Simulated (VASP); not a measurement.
Write the native input for VASP 6.6.1 that does the following.

- Task: relaxation of the atoms
- Functional: PBE
- Potentials or basis: VASP PAW PBE potentials, release 64 (Al)
- Cutoff: 520 eV
- k mesh: 9 × 8 × 1
- Occupations: gaussian, width 0.1 eV
- Spin: no spin polarisation
- Dipole correction: yes
- Further INCAR settings: ALGO = Normal; EDIFF = 1e-06; ISYM = 0; IBRION = 2; EDIFFG = -0.02; NSW = 80

The structure of Al lies in POSCAR:

```
Al
1.0
    4.0406222370      0.0000000000      0.0000000000
   -2.0203111185      4.5175529967      0.0000000000
    0.0000000000      0.0000000000     25.8421271921
Al
13
Direct
    0.7000000000      0.4000000000      0.2902237863
    0.4000000000      0.8000000000      0.3251864886
    0.1000000000      0.2000000000      0.3601491909
    0.8000000000      0.6000000000      0.3951118932
    0.5000000000      0.0000000000      0.4300745954
    0.2000000000      0.4000000000      0.4650372977
    0.9000000000      0.8000000000      0.5000000000
    0.6000000000      0.2000000000      0.5349627023
    0.3000000000      0.6000000000      0.5699254046
    0.0000000000      0.0000000000      0.6048881068
    0.7000000000      0.4000000000      0.6398508091
    0.4000000000      0.8000000000      0.6748135114
    0.1000000000      0.2000000000      0.7097762137
```

The input as run:

INCAR

```
SYSTEM = Al
PREC     = Accurate       ! precision mode
ENCUT    = 520            ! plane-wave cutoff, eV
EDIFF    = 1E-6           ! SCF threshold, eV
ISMEAR   = 0              ! smearing method
SIGMA    = 0.1            ! smearing width, eV
LREAL    = .False.        ! projectors in reciprocal space
LASPH    = .True.         ! aspherical terms in the spheres
NELM     = 80             ! most SCF steps
ALGO     = Normal         ! electronic algorithm
ISIF     = 2              ! what is computed and relaxed
LWAVE    = .False.        ! write WAVECAR
LCHARG   = .False.        ! write CHGCAR
LDIPOL   = .True.       
IDIPOL   = 3            
DIPOL    = 0.5 0.5 0.500
GGA      = PE             ! functional
IBRION   = 2              ! ionic algorithm
NSW      = 80             ! ionic steps
EDIFFG   = -0.02          ! ionic threshold
ISYM     = 0            
KPAR     = 4
```

KPOINTS

```
regular mesh
0
Gamma
  9 8 1
  0 0 0
```

Potentials or basis: VASP PAW PBE potentials, release 64 (Al).

Command:

```console
$ cat potpaw_PBE.64/Al/POTCAR > POTCAR
$ mpirun -np 4 vasp_std > vasp.out
```

It gave:

```yaml
Energy_gained_by_relaxing: 6.4 meV/atom
Ionic_steps: 10
Largest_force_after_relaxing: 0.019 eV/Å
Band_gap_on_the_k_mesh: zero (an odd number of electrons rules out a gap without spin polarisation)
```

Wall time 14 min on 4 MPI ranks on Intel(R) Xeon(R) 6975P-C (Granite Rapids), with other jobs on the host, peak memory 0.76 GiB a rank.
